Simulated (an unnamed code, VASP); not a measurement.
# ZrC: VASP beside the unnamed code

The input INCAR:

```
SYSTEM = ZrC
ALGO = Normal
EDIFF = 1E-6
ENCUT = 600
GGA = PE
GGA_COMPAT = .False.
ISIF = 2
ISMEAR = 0
LASPH = .True.
LCHARG = .False.
LREAL = .False.
LWAVE = .False.
NBANDS = 15
NELM = 120
PREC = Accurate
SIGMA = 0.05
```

Contents of KPOINTS:

```
k-points
0
Gamma
  9 9 9
  0 0 0
```

POSCAR

```
ZrC
1.0
    0.0000000000      2.3650000000      2.3650000000
    2.3650000000      0.0000000000      2.3650000000
    2.3650000000      2.3650000000      0.0000000000
Zr C
1 1
Direct
    0.5000000000      0.5000000000      0.5000000000
    0.0021141649      0.0021141649     -0.0021141649
```

Input for the unnamed code:

```yaml
crystal:
  lattice:
    - [0.0, 2.365, 2.365]
    - [2.365, 0.0, 2.365]
    - [2.365, 2.365, 0.0]
  atoms:
    - { symbol: Zr, position: [0.5, 0.5, 0.5] }
    - { symbol: C, position: [0.0021141649, 0.0021141649, -0.0021141649] }
hamiltonian:
  xc: pbe
  pseudopotentials:
    kind: all_electron
    lapw: { muffin_tin_radii: { Zr: 1.238, C: 0.857 } }
kpoints:
  mp_grid: { grid: [9, 9, 9] }
scf:
  occupations: { method: gaussian, width: 0.05 }
  convergence: { dr2_threshold: 1.0e-09 }
output:
  eigenvalues: true
  forces: true
basis:
  ecutwfc: 400
```

Alike in both runs: task single point; functional PBE; k mesh 9 × 9 × 9; occupations gaussian, width 0.05 eV; no spin polarisation.

```csv
,VASP,unnamed code
version,VASP 6.6.1,unnamed code
potentials or method,"VASP PAW PBE potentials, release 64 (Zr_sv, C), cutoff 600 eV","all-electron LAPW, scalar-relativistic"
```

```tsv
	VASP	unnamed code	unnamed code less VASP
gap on the k mesh at the Fermi level (eV)	none	none	-
rms of the force components (eV/Å)	0.041	0.041	-0.0002
```

Atom by atom the forces differ by 0.000 eV/Å (rms over components). A gap of «none» marks a metal or a gap that the smearing closes. The unnamed code ran all-electron here, and VASP with PAW potentials.

How long it took:

- unnamed code: 9.5 s of wall time on 4 threads of an Arm Neoverse V1, started by `dft run input.yaml --threads 4 --pin off --max-ram 8192MiB --backend cpu --events-out ev --progress --plain --runs-dir out`.

Each time is that of a single run on a host shared with other jobs, which can slow it. A time includes anything else that the run computed. The unnamed code was a development build. These times show the scale of the cost.
